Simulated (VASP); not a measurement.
# TlGa (P-6m2) in VASP: notebook, part 2 of 3

VASP 6.6.1.

## Step 4: Relaxation of cell and atoms, PBE

This run uses another cell than the first one, of 33.89 Å³/atom.

The input, INCAR:

```
  ALGO = Normal
  EDIFF = 1E-7
  EDIFFG = -0.04
  ENCUT = 600
  GGA = PE
  IBRION = 2
  ISIF = 3
  ISMEAR = 0
  LASPH = T
  LCHARG = F
  LREAL = F
  LWAVE = F
  NELM = 100
  NSW = 90
  PREC = Accurate
  SIGMA = 0.1
```

The input, KPOINTS:

```
k-points
0
Gamma
  6 6 4
```

The input, POSCAR:

```
TlGa
1.0
    3.6521389600      0.0000000000      0.0000000000
   -1.8260694800      3.1628451200      0.0000000000
    0.0000000000      0.0000000000      5.8682937400
Tl Ga
1 1
Direct
    0.3333333300      0.6666666700      0.5000000000
    0.0000000000      0.0000000000      0.0000000000
```

Potentials or basis: VASP PAW PBE potentials, release 64 (Tl_d, Ga_d).

Started as:

```
cat potpaw_PBE.64/Tl_d/POTCAR potpaw_PBE.64/Ga_d/POTCAR > POTCAR
mpirun -np 1 vasp_std > vasp.out
```

OUTCAR:

```text
EDIFF = 1E-7
   EDIFFG = -0.04
   ENCUT = 600
   GGA = PE
   IBRION = 2
   ISIF = 3
   ISMEAR = 0
   LASPH = T
   LREAL = F
   NELM = 100
   NSW = 90
   PREC = Accurate

 ion  position               nearest neighbor table
   1  0.333  0.667  0.500-
   2  0.000  0.000  0.000-

  LATTYP: Found a hexagonal cell.
 ALAT       =     3.6521389600
 C/A-ratio  =     1.6068100925

  Lattice vectors:

 A1 = (   3.6521389600,   0.0000000000,   0.0000000000)
 A2 = (  -1.8260694800,   3.1628451200,   0.0000000000)
 A3 = (   0.0000000000,   0.0000000000,   5.8682937400)

Analysis of symmetry for initial positions (statically):
=====================================================================
 Subroutine PRICEL returns:
 Original cell was already a primitive cell.

 Routine SETGRP: Setting up the symmetry group for a
 hexagonal supercell.

 Subroutine GETGRP returns: Found 12 space group operations
 (whereof 12 operations were pure point group operations)
 out of a pool of 24 trial point group operations.

The static configuration has the point symmetry D_3h.

Analysis of symmetry for dynamics (positions and initial velocities):
=====================================================================
 Subroutine PRICEL returns:
 Original cell was already a primitive cell.

 Routine SETGRP: Setting up the symmetry group for a
 hexagonal supercell.

 Subroutine GETGRP returns: Found 12 space group operations
 (whereof 12 operations were pure point group operations)
 out of a pool of 24 trial point group operations.

The dynamic configuration has the point symmetry D_3h.

 Subroutine INISYM returns: Found 12 space group operations
 (whereof 12 operations are pure point group operations),
 and found     1 'primitive' translations

----------------------------------------------------------------------------------------

                                     Primitive cell

  volume of cell :      67.7855

[... 109 lines left out ...]
   GGA     = PE    functional components
   LHFCALC =     F    Hartree Fock is set to
   AEXX    =    0.0000 exact exchange contribution
   IVDW    =     0    specifies the selected vdW correction
   LEPSILON=     F    determine dielectric tensor
   LRPA    =     F    only Hartree local field effects (RPA)
 conjugate gradient relaxation of ions
 non-spin polarized calculation
 Gauss-broadening in eV      SIGMA  =   0.10
  energy-cutoff  :      600.00
  volume of cell :       67.79
 maximum number of plane-waves:      2297
 NGX is ok and might be reduce to    30

--------------------------------------- Ionic step        1  -------------------------------------------

 number of electron      25.9999985 magnetization

 Free energy of the ion-electron system (eV)
  ---------------------------------------------------
  ext. energy  EPLUGINS =         0.00000000
  ---------------------------------------------------
  free energy    TOTEN  =        -4.56009515 eV

  energy without entropy =       -4.55518171  energy(sigma->0) =       -4.55763843

------------------------ aborting loop because EDIFF is reached ----------------------------------------

  FORCE on cell =-STRESS in cart. coord.  units (eV):
  Direction    XX          YY          ZZ          XY          YZ          ZX
  --------------------------------------------------------------------------------------
  -------------------------------------------------------------------------------------
  Total       -2.1080276     -2.1080276     -1.7042080      0.0000000      0.0000000      0.0000000
  in kB      -49.8252870    -49.8252870    -40.2806174      0.0000000      0.0000000      0.0000000
  external PRESSURE =     -46.6437305 kB  Pullay stress =       0.0000000 kB
[... 23 lines left out ...]
--------------------------------------- Ionic step        2  -------------------------------------------

 number of electron      25.9999995 magnetization

 E-fermi :   4.2777     XC(G=0):  -9.5424

 val. band max:        4.2437273318   @ k =   0.3333   0.3333   0.2500
 cond. band min:       4.3594871090   @ k =   0.3333   0.3333   0.5000
 fundamental gap:      0.1157597772
 Fermi energy:         4.2777199750

 k-point     1 :       0.0000    0.0000    0.0000
  band No.  band energies     occupation
      1     -10.5557      2.00000
      2     -10.5332      2.00000
      3     -10.5332      2.00000
      4     -10.5062      2.00000
      5     -10.5062      2.00000
      6      -7.2649      2.00000
[... 624 lines left out ...]
--------------------------------------- Ionic step        8  -------------------------------------------

 number of electron      26.0000004 magnetization

 Free energy of the ion-electron system (eV)
  ---------------------------------------------------
  ext. energy  EPLUGINS =         0.00000000
  ---------------------------------------------------
  free energy    TOTEN  =        -4.88130433 eV

  energy without entropy =       -4.87727814  energy(sigma->0) =       -4.87929123

 E-fermi :   5.2876     XC(G=0): -10.1432

 val. band max:        5.2773603778   @ k =   0.3333   0.3333   0.2500
 cond. band min:       5.2997646224   @ k =   0.3333   0.3333   0.5000
 fundamental gap:      0.0224042446
 Fermi energy:         5.2875999637

 k-point     1 :       0.0000    0.0000    0.0000
  band No.  band energies     occupation
      1      -9.4551      2.00000
      2      -9.4112      2.00000
      3      -9.4112      2.00000
      4      -9.3743      2.00000
      5      -9.3743      2.00000
      6      -6.4295      2.00000
[... 438 lines left out ...]
  FREE ENERGIE OF THE ION-ELECTRON SYSTEM (eV)
  ---------------------------------------------------
  free  energy   TOTEN  =        -4.8813043287 eV

  energy  without entropy=       -4.8772781390  energy(sigma->0) =       -4.87929123

 reached required accuracy - stopping structural energy minimisation
```

CONTCAR:

```text
TlGa
   1.00000000000000
     3.2975556350275599    0.0000000000000000   -0.0000000000000000
    -1.6487778175137799    2.8557669520968916    0.0000000000000000
     0.0000000000000000   -0.0000000000000000    5.4741176928005881
  Tl              Ga
     1     1
Direct
     0.3333333300000021    0.6666666699999979    0.5000000000000000
     0.0000000000000000    0.0000000000000000    0.0000000000000000

  0.00000000E+00  0.00000000E+00  0.00000000E+00
  0.00000000E+00  0.00000000E+00  0.00000000E+00
```

Run time: 5.2 min. Hardware: 1 thread of Intel Xeon 8259CL, shared host; peak memory 0.19 GiB.

What came out:

```
Free energy                           : -4.8813 eV
Relaxed volume                        : 25.78 Å³/atom
Relaxed cell                          : a = 3.298 Å, b = 3.298 Å, c = 5.474 Å, α = 90.00°, β = 90.00°, γ = 120.00°
Space group after relaxing (to 0.1 Å) : P-6m2 (No. 187)
Energy gained by relaxing             : 160.6 meV/atom
Ionic steps                           : 8
Pressure after relaxing               : 0.0 GPa
Band gap on the k mesh                : zero (bands 13 and 14 overlap by 5.26 eV)
```

Step by step:
```csv
step,energy change (eV),largest force (eV/Å),pressure (GPa),volume (Å³)
1,0.0000,0.0000,-4.66,67.79
2,-0.2379,0.0000,-3.18,58.56
3,-0.3179,0.0000,-0.59,52.42
4,-0.3197,0.0000,0.20,51.21
5,-0.3198,0.0000,-0.02,51.51
6,-0.3206,0.0000,0.01,51.53
7,-0.3207,0.0000,-0.02,51.58
8,-0.3212,0.0000,0.00,51.55
```

Final structure:
```cif
data_structure
_symmetry_space_group_name_H-M 'P 1'
_symmetry_Int_Tables_number 1
_cell_length_a 3.2976
_cell_length_b 3.2976
_cell_length_c 5.4741
_cell_angle_alpha 90.000
_cell_angle_beta 90.000
_cell_angle_gamma 120.000
_cell_volume 51.55
loop_
_atom_site_label
_atom_site_type_symbol
_atom_site_fract_x
_atom_site_fract_y
_atom_site_fract_z
_atom_site_occupancy
Tl1 Tl 0.33333 0.66667 0.50000 1
Ga1 Ga 0.00000 0.00000 0.00000 1
```

Caveat: the volume moved by over 15 % at a fixed basis, so the end points are rough; spin-orbit coupling is left out, which moves the levels of the heavy elements.

## Step 5: Single point, PBE

This run uses another cell than the first one, of 25.97 Å³/atom.

The input, INCAR:

```
  ALGO = Fast
  EDIFF = 1E-6
  ENCUT = 520
  GGA = PE
  ISIF = 2
  ISMEAR = 0
  LASPH = T
  LCHARG = T
  LELF = T
  LREAL = F
  LVHAR = T
  LWAVE = F
  NBANDS = 20
  NELM = 60
  PREC = Accurate
  SIGMA = 0.1
```

The input, KPOINTS:

```
k-points
0
Gamma
  18 18 10
```

The input, POSCAR:

```
TlGa
1.0
    3.3831096529      0.0000000000      0.0000000000
   -1.6915548265      2.9298589032      0.0000000000
    0.0000000000      0.0000000000      5.2407101932
Tl Ga
1 1
Direct
    0.3333333333      0.6666666667      0.5000000000
    0.0000000000      0.0000000000      0.0000000000
```

Potentials or basis: VASP PAW PBE potentials, release 64 (Tl_d, Ga_d).

Started as:

```
cat potpaw_PBE.64/Tl_d/POTCAR potpaw_PBE.64/Ga_d/POTCAR > POTCAR
mpirun -np 1 vasp_std > vasp.out
```

OUTCAR:

```text
EDIFF = 1E-6
   ENCUT = 520
   GGA = PE
   ISIF = 2
   ISMEAR = 0
   LASPH = T
   LREAL = F
   NELM = 60
   PREC = Accurate

 ion  position               nearest neighbor table
   1  0.333  0.667  0.500-   2 3.27   2 3.27   2 3.27   2 3.27   2 3.27   2 3.27
   2  0.000  0.000  0.000-   1 3.27   1 3.27   1 3.27   1 3.27   1 3.27   1 3.27

  LATTYP: Found a hexagonal cell.
 ALAT       =     3.3831096529
 C/A-ratio  =     1.5490807957

  Lattice vectors:

 A1 = (   3.3831096529,   0.0000000000,   0.0000000000)
 A2 = (  -1.6915548265,   2.9298589032,   0.0000000000)
 A3 = (   0.0000000000,   0.0000000000,   5.2407101932)

Analysis of symmetry for initial positions (statically):
=====================================================================
 Subroutine PRICEL returns:
 Original cell was already a primitive cell.

 Routine SETGRP: Setting up the symmetry group for a
 hexagonal supercell.

 Subroutine GETGRP returns: Found 12 space group operations
 (whereof 12 operations were pure point group operations)
[... 160 lines left out ...]
  ext. energy  EPLUGINS =         0.00000000
  ---------------------------------------------------
  free energy    TOTEN  =        -4.88023403 eV

  energy without entropy =       -4.87463223  energy(sigma->0) =       -4.87743313

 E-fermi :   5.3244     XC(G=0): -10.1017

 val. band max:        5.3193670970   @ k =   0.3889   0.0556   0.3000
 cond. band min:       5.3520618424   @ k =   0.2778   0.2778   0.1000
 fundamental gap:      0.0326947455
 Fermi energy:         5.3243578709

 k-point     1 :       0.0000    0.0000    0.0000
  band No.  band energies     occupation
      1      -9.5275      2.00000
      2      -9.4978      2.00000
      3      -9.4978      2.00000
      4      -9.4649      2.00000
      5      -9.4649      2.00000
      6      -6.3741      2.00000
[... 541 lines left out ...]
     19      14.4591      0.00000
     20      14.5177      0.00000

 [... further k-points ...]

------------------------ aborting loop because EDIFF is reached ----------------------------------------

  FORCE on cell =-STRESS in cart. coord.  units (eV):
  Direction    XX          YY          ZZ          XY          YZ          ZX
  --------------------------------------------------------------------------------------
  -------------------------------------------------------------------------------------
  Total       -0.0085699     -0.0085699     -0.0041807      0.0000000     -0.0000000      0.0000000
  in kB       -0.2643222     -0.2643222     -0.1289450      0.0000000     -0.0000000      0.0000000
  external PRESSURE =      -0.2191965 kB  Pullay stress =       0.0000000 kB

 VOLUME and BASIS-vectors are now :
 -----------------------------------------------------------------------------
  energy-cutoff  :      520.00
  volume of cell :       51.95
      direct lattice vectors                 reciprocal lattice vectors
     3.383109653  0.000000000  0.000000000     0.295586044  0.170656682  0.000000000
    -1.691554826  2.929858903  0.000000000     0.000000000  0.341313365  0.000000000
     0.000000000  0.000000000  5.240710193     0.000000000  0.000000000  0.190813833

 POSITION                                       TOTAL-FORCE (eV/Angst)
 -----------------------------------------------------------------------------------
     -0.00000      1.95324      2.62036         0.000000     -0.000000      0.000000
      0.00000      0.00000      0.00000        -0.000000      0.000000      0.000000
 -----------------------------------------------------------------------------------
    total drift:                               -0.000000      0.000000     -0.000000

  FREE ENERGIE OF THE ION-ELECTRON SYSTEM (eV)
  ---------------------------------------------------
  free  energy   TOTEN  =        -4.8802340335 eV

  energy  without entropy=       -4.8746322305  energy(sigma->0) =       -4.87743313
```

OSZICAR:

```text
N       E                     dE             d eps       ncg     rms          rms(c)
DAV:   1     0.154918823514E+03    0.15492E+03   -0.13626E+04  9428   0.183E+03
DAV:   2     0.523647992144E+01   -0.14968E+03   -0.14531E+03  9100   0.385E+02
DAV:   3    -0.476048019645E+01   -0.99970E+01   -0.99164E+01 10220   0.835E+01
DAV:   4    -0.492589743125E+01   -0.16542E+00   -0.16532E+00  9920   0.108E+01
DAV:   5    -0.492923762202E+01   -0.33402E-02   -0.33401E-02 10096   0.155E+00    0.271E+00
RMM:   6    -0.488797160469E+01    0.41266E-01   -0.64962E-02 11728   0.207E+00    0.186E+00
RMM:   7    -0.488096403028E+01    0.70076E-02   -0.36322E-02 11951   0.147E+00    0.611E-01
RMM:   8    -0.488020180375E+01    0.76223E-03   -0.25226E-03 10987   0.570E-01    0.448E-02
RMM:   9    -0.488022653590E+01   -0.24732E-04   -0.64777E-04 13277   0.209E-01    0.134E-02
RMM:  10    -0.488023283468E+01   -0.62988E-05   -0.92108E-05 13676   0.824E-02    0.669E-03
RMM:  11    -0.488023416225E+01   -0.13276E-05   -0.14940E-05 11180   0.324E-02    0.312E-03
RMM:  12    -0.488023403348E+01    0.12877E-06   -0.41252E-06  8657   0.178E-02
   1 F= -.48802340E+01 E0= -.48774331E+01  d E =-.560180E-02
```

It took 7.9 min on 1 thread of Intel Xeon 8259CL, shared host; peak memory 0.33 GiB.

Results:

* Free energy: -4.8802 eV
* Pressure: 0.0 GPa
* Band gap on the k mesh: zero (bands 13 and 14 overlap by 5.97 eV)

Caveat: spin-orbit coupling is left out, which moves the levels of the heavy elements.

(Part 2 of 3 ends here.)

The gap in the log of VASP goes by the Fermi energy; the results here count the filled bands.